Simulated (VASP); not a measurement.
Runs of VASP 6.6.1 on Bi. The structure is that of space group Im-3m (No. 229), or close to it. The cells are those of the table. This isn't the form of Bi at room conditions, which is rhombohedral.

```csv
level,cell,share of exact exchange,screening parameter,gap on the mesh (eV),pressure (GPa)
r2SCAN50,"a = 3.432 Å, angles 109.5°, 1 atom",0.5,-,none,-2.5
HSE06,"a = 3.391 Å, angles 109.5°, 1 atom",0.25,0.2079 1/Å,none,0.0
PBE0,"a = 3.432 Å, angles 109.5°, 1 atom",0.25,-,none,(b)
HF,"a = 3.432 Å, angles 109.5°, 1 atom",1,-,none,3.1
PBEsol-based screened hybrid with 25 % exact exchange,"a = 3.432 Å, angles 109.5°, 1 atom",0.25,0.207 1/Å,none,-2.9
PBEsol-based global hybrid with 25 % exact exchange,"a = 3.432 Å, angles 109.5°, 1 atom",0.25,-,none,(a)
```

Alike in all rows: task single point; potentials or basis VASP PAW PBE potentials, release 64 (Bi_d); no spin polarisation; k mesh 5 × 5 × 5; cutoff (eV) 520; smearing fermi-dirac 0.05 eV.

Estimate the missing entries.

(a) -2.8; (b) -0.9.

Caveats: all runs use coarse meshes; the PAW data sets were made with another functional, which shifts forces and pressure a little; spin-orbit coupling is left out, which moves the levels of the heavy elements.

A k mesh can miss the band edges, and the runs leave out spin-orbit coupling on Bi.

A gap of «none» marks levels without a gap at the run's occupations.

Cost: 6 timed runs behind this took 4 to 8.9 min of wall time each (median 5.8 min), on one MPI rank of AMD EPYC 7R43 (Zen 3) or Intel Xeon 6975P-C (Granite Rapids). Of these: HSE06 single point, 4 min; HF single point, 4 min; r2SCAN50 single point, 4.7 min; PBE0 single point, 6.8 min. Launch command: `mpirun -np 1 vasp_std > vasp.out`. Each time covers all that its run computed. The hosts were shared with other jobs.
